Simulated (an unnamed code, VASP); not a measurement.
# One calculation of MgO, two programs

```xyz
12
Lattice="2.1351 -2.1351 0.0000 2.1351 0.0000 -2.1351 8.4540 8.4540 8.4540" Properties=species:S:1:pos:R:3 pbc="T T T"
Mg    3.2027   -1.0676   -1.0676
Mg    7.4730    7.4730    7.4730
Mg    3.2027    1.0676    1.0676
Mg    7.4730    3.2027    3.2027
Mg    3.2027    3.2027    3.2027
Mg    7.4730    5.3379    5.3379
O     5.3379    1.0676    1.0676
O     1.0676    1.0676    1.0676
O     5.3379    3.2027    3.2027
O     9.6082    5.3379    5.3379
O     9.6082    3.2027    3.2027
O     9.6082    7.4730    7.4730
```

Alike in both runs: task single point; functional PBEsol; k mesh 9 × 9 × 2; occupations gaussian, width 0.05 eV; no spin polarisation.

|  | VASP | unnamed code |
| --- | --- | --- |
| version | VASP 6.6.1 | unnamed code |
| potentials or method | VASP PAW PBE potentials, release 64 (Mg, O) | scalar-relativistic, plane waves, PAW |
| plane-wave cutoff (eV) | 520 | 420 |
| valence electrons in the cell | 48 | 96 |

The unnamed code gave:

- gap on the k mesh at the Fermi level (eV): 4.05
- least direct gap on the mesh (eV): 4.05
- pressure (GPa): -4.2
- traceless stress, the component that is largest in VASP (GPa): 0.83
- rms of the force components (eV/Å): 0.335

Question: Which values does VASP return?

Answer: gap on the k mesh at the Fermi level (eV): 4.04; least direct gap on the mesh (eV): 4.04; pressure (GPa): -4.7; traceless stress, the component that is largest in VASP (GPa): 0.83; rms of the force components (eV/Å): 0.340.

VASP's potentials were made for PBE, not for PBEsol. Atom by atom the forces differ by 0.004 eV/Å (rms over components). VASP's potentials hold 48 valence electrons a cell and the unnamed code's 96, so a difference there can come from the potentials and not from the codes.

Cost of the runs:

|  | VASP | unnamed code |
| --- | --- | --- |
| wall time | not given | 4 s |
| run on | 1 core | 2 threads |
| processor | AMD EPYC 9R45 (Zen 5) | Intel Xeon 6975P-C (Granite Rapids) |
| launch command | `mpirun -np 1 vasp_std > vasp.out` | `dft run input.yaml --threads 2 --pin off --max-ram 5120MiB --backend cpu --events-out ev --progress --plain --runs-dir out` |

Each time is that of a single run on a shared host, so it is rough. A time includes anything else that the run computed. The unnamed code was a development build.
